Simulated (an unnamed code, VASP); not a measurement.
# Te2Mo: VASP beside the unnamed code

```
Te Mo
1.0
     6.33063    0.00000   -0.00612
     0.00000    3.46914    0.00000
    -0.96025    0.00000   13.27610
Te Mo
8 4
Cartesian
  3.1917 2.6019 4.5799
  2.1786 0.8673 8.6901
  3.6270 0.8673 1.4127
  1.7434 2.6019 11.8573
  0.4635 2.6019 2.0635
  4.9069 0.8673 11.2064
  -0.0384 0.8673 5.2156
  5.4088 2.6019 8.0544
  1.5384 2.6019 6.7218
  3.8320 0.8673 6.5482
  1.1455 0.8673 0.1069
  4.2249 2.6019 13.1631
```

Alike in both runs: functional PBE; dispersion D3(BJ); k mesh 6 × 10 × 4; occupations gaussian, width 0.1 eV; no spin polarisation.

The unnamed code relaxed the structure, and its values are those at the end. VASP's run is a single point on that final structure, the one shown.

|  | VASP | unnamed code |
| --- | --- | --- |
| version | VASP 6.6.1 | unnamed code |
| potentials or method | VASP PAW PBE potentials, release 64 (Te, Mo_sv) | scalar-relativistic, plane waves, PAW |
| plane-wave cutoff (eV) | 520 | 420 |
| valence electrons in the cell | 104 | 184 |

|  | VASP | unnamed code | unnamed code less VASP |
| --- | --- | --- | --- |
| gap on the k mesh at the Fermi level (eV) | none | none | - |
| pressure (GPa) | 0.0 | 0.0 | 0.00 |
| rms of the force components (eV/Å) | 0.007 | 0.002 | -0.0047 |

A gap of «none» marks a metal or a gap that the smearing closes. VASP's potentials hold 104 valence electrons a cell and the unnamed code's 184, so a difference there can come from the potentials and not from the codes.

Spin-orbit coupling is off throughout.

Run times:

- unnamed code: 6.5 min of wall time on 4 threads of an Arm Neoverse V1, started by `dft run input.yaml --threads 4 --pin off --max-ram 10240MiB --backend cpu --events-out ev --progress --plain --runs-dir out`.

Each time is that of a single run on a shared host, so it is rough. The unnamed code's time covers its whole relaxation, of 7 steps. The unnamed code was a development build. These times show the scale of the cost.
